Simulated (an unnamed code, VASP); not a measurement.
BeTe: VASP beside the unnamed code

```
Be Te
1.0
     7.18713    0.00000    0.00000
     0.00000    4.05337    0.00000
     0.00000    0.00000    6.95945
Be Te
4 4
Direct
  0.85671 0.75000 0.40574
  0.64329 0.25000 0.90574
  0.35671 0.75000 0.09426
  0.14329 0.25000 0.59426
  0.79634 0.25000 0.59400
  0.70366 0.75000 0.09400
  0.29634 0.25000 0.90600
  0.20366 0.75000 0.40600
```

Alike in both runs: functional PBE; k mesh 4 × 8 × 4; occupations gaussian, width 0.02 eV; no spin polarisation.

The unnamed code relaxed the structure, and its values are those at the end. VASP's run is a single point on that final structure, the one shown.

|  | VASP | unnamed code |
| --- | --- | --- |
| version | VASP 6.6.1 | unnamed code |
| potentials or method | VASP PAW PBE potentials, release 64 (Be, Te) | scalar-relativistic, plane waves, PAW |
| plane-wave cutoff (eV) | 520 | 420 |
| valence electrons in the cell | 32 | 72 |

VASP gave:

* gap on the k mesh at the Fermi level (eV): 2.22
* least direct gap on the mesh (eV): 2.22
* pressure (GPa): 0.1
* rms of the force components (eV/Å): 0.004

Task: Which values does the unnamed code return?

Result: gap on the k mesh at the Fermi level (eV): 2.24; least direct gap on the mesh (eV): 2.24; pressure (GPa): 0.0; rms of the force components (eV/Å): 0.003.

VASP's potentials hold 32 valence electrons a cell and the unnamed code's 72, so a difference there can come from the potentials and not from the codes.

Spin-orbit coupling is off throughout.

Time and hardware:

|  | VASP | unnamed code |
| --- | --- | --- |
| wall time | not given | 118 s |
| run on | 1 core | 1 thread |
| processor | AMD EPYC 9R45 (Zen 5) | Arm Neoverse V2 |
| launch command | `mpirun -np 1 vasp_std > vasp.out` | `dft run input.yaml --threads 1 --pin off --max-ram 2560MiB --backend cpu --events-out ev --progress --plain --runs-dir out` |

Each time is that of a single run on a host shared with other jobs, which can slow it. The unnamed code's time covers its whole relaxation, of 5 steps. The unnamed code was a development build.
